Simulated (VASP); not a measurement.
Crystal: CaS.

```
Ca S
1.0
     0.00000    2.84793    2.84793
     2.84793    0.00000    2.84793
     2.84793    2.84793    0.00000
Ca S
1 1
Direct
  0.00000 0.00000 0.00000
  0.50000 0.50000 0.50000
```

Base run:

```yaml
Program: VASP 6.6.1
Functional: HSE06
Potentials_or_basis: VASP PAW PBE potentials, release 64 (Ca_sv, S)
Cutoff: 400 eV
k_mesh: 6 × 6 × 6
Occupations: gaussian, width 0.01 eV
Spin: no spin polarisation
```

Its results: band gap on the k mesh 3.40 eV (least direct gap 4.31 eV); pressure 0.3 GPa.

**Question.** The run is repeated on the same cell with these changes: functional from HSE06 to PBE0. What comes out?

**Answer.** Band gap on the k mesh 4.11 eV (least direct gap 5.04 eV); pressure 0.2 GPa.

Caveats: the PAW data sets were made with another functional, which shifts forces and pressure a little.

A k mesh can miss the band edges.

Wall times with 2 atoms in the input: HSE06 single point, 33 min; PBE0 single point, 34 min. They ran on one MPI rank of virtual AMD Turin. Launch command: `mpirun -np 1 vasp_std > vasp.out`. This isn't a like-for-like benchmark. The hosts were shared, so the times are rough.
